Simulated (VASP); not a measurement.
A run of VASP 6.6.1 is set up as follows.

The input INCAR:

```
PREC = Accurate
ENCUT = 400
EDIFF = 1E-6
ISMEAR = -1
SIGMA = 0.01
LREAL = Auto
LASPH = T
NELM = 200
ALGO = Normal
ISIF = 2
LWAVE = F
LCHARG = T
ISPIN = 2
MAGMOM = 0.05 0.01 0.01 0.01 0.01 0.01 0.01 0.01 0.01 0.01 0.01 0.01 0.01 0.01 0.01 0.02 0.04 0 0.02 0.04 0.05 0.02 0.02 0 0.02 0.02 0.03 0.02 0.02 0.03 0.02
LORBIT = 11
NUPDOWN = 1.0
GGA = PE
LELF = T
LVHAR = T
NELECT = 277.0
NBANDS = 162
GGA_COMPAT = F
```

The input KPOINTS:

```
regular mesh
0
Gamma
  1 1 1
```

Contents of POSCAR:

```
In15P16
1.0
   -5.9082634700      5.9082634700     -5.9082634700
    5.9082634700      5.9082634700      5.9082634700
    5.9082634700     -5.9082634700     -5.9082634700
In P
15 16
Direct
    0.1492188872      0.1478818615      0.3453277787
    0.0238989004      0.2543592559      0.7643979526
    0.0118423121      0.4926582091      0.5092015641
   -0.0117493068      0.7181122713      0.2412835019
    0.2553256143      0.0230527126      0.7646948250
    0.2645764712      0.5176800282      0.2374026661
    0.2187684260      0.7685484107     -0.0094127488
    0.4939354880      0.0112654929      0.5092942309
    0.5187246668      0.2640428965      0.2377602162
    0.4905175632      0.4896528421     -0.0334379130
    0.5054898136      0.7421511451      0.7671925132
    0.7191758664     -0.0128431984      0.2407080367
    0.7690245235      0.2176132643     -0.0099304982
    0.7434541507      0.5055479525      0.7678622531
    0.7048922278      0.7041427690      0.4603611558
    0.0746446908      0.0738095046      0.8873941602
   -0.0096302408      0.2256667305      0.4861596837
    0.0093192357      0.4786650958      0.2517094926
   -0.0203523422      0.7727141864      0.0154458244
    0.2268763922     -0.0106563460      0.4865510847
    0.2372697167      0.2364104964      0.1462356079
    0.2603562803      0.5318847942     -0.0098756598
    0.2506086615      0.7623302554      0.7481802432
    0.4801105290      0.0087648427      0.2518630910
    0.5327973297      0.2596363564     -0.0095857269
    0.4557063194      0.4547707653      0.6917187293
    0.5024168294      0.7607759070      0.5145807250
    0.7727702942     -0.0218949274      0.0141847940
    0.7635090281      0.2503238062      0.7482668169
    0.7617921954      0.5019491793      0.5149492766
    0.7369150889      0.7359589704      0.2402386094
```

Potentials or basis: VASP PAW PBE potentials, release 64 (In_d, P).

Run with:

```bash
$ cat potpaw_PBE.64/In_d/POTCAR potpaw_PBE.64/P/POTCAR > POTCAR
$ mpirun -np 1 vasp_gam > vasp.out
```

**Question.** What does it give for the largest force?

**Answer.** 0.027 eV/Å.

Forces in eV/Å, atoms in the order of the input:
```
In  -0.004 -0.007  0.004
In   0.000  0.004 -0.002
In   0.003 -0.002 -0.002
In  -0.006  0.007  0.000
In   0.003  0.005  0.000
In   0.001  0.003 -0.001
In   0.002 -0.008  0.007
In   0.002 -0.003 -0.002
In   0.002  0.004  0.001
In  -0.002  0.005  0.002
In   0.001 -0.004 -0.010
In   0.000  0.007  0.006
In  -0.006 -0.008 -0.002
In   0.009 -0.003 -0.002
In  -0.010 -0.010  0.010
P    0.015  0.006 -0.016
P    0.004  0.002  0.000
P    0.002  0.000  0.003
P   -0.005  0.001 -0.002
P    0.001  0.003 -0.003
P   -0.019 -0.008  0.018
P    0.002 -0.002 -0.002
P    0.000  0.001  0.000
P   -0.003 -0.001 -0.002
P    0.002 -0.002 -0.002
P    0.004 -0.001 -0.004
P   -0.004  0.004  0.002
P    0.003  0.002  0.003
P    0.000  0.001  0.000
P   -0.002  0.004  0.003
P    0.006 -0.003 -0.006
```

Caveat: the k points lie up to 0.75 Å⁻¹ apart; the cell carries a net charge on a neutralising background, which shifts energy and pressure; the total moment is fixed, so each spin has its own Fermi level and the state may be an excited one.

The PBE single point behind this (31 atoms in its input) took 10 min of wall time on one MPI rank of virtual AMD Turin. The host was shared, so the time is rough.
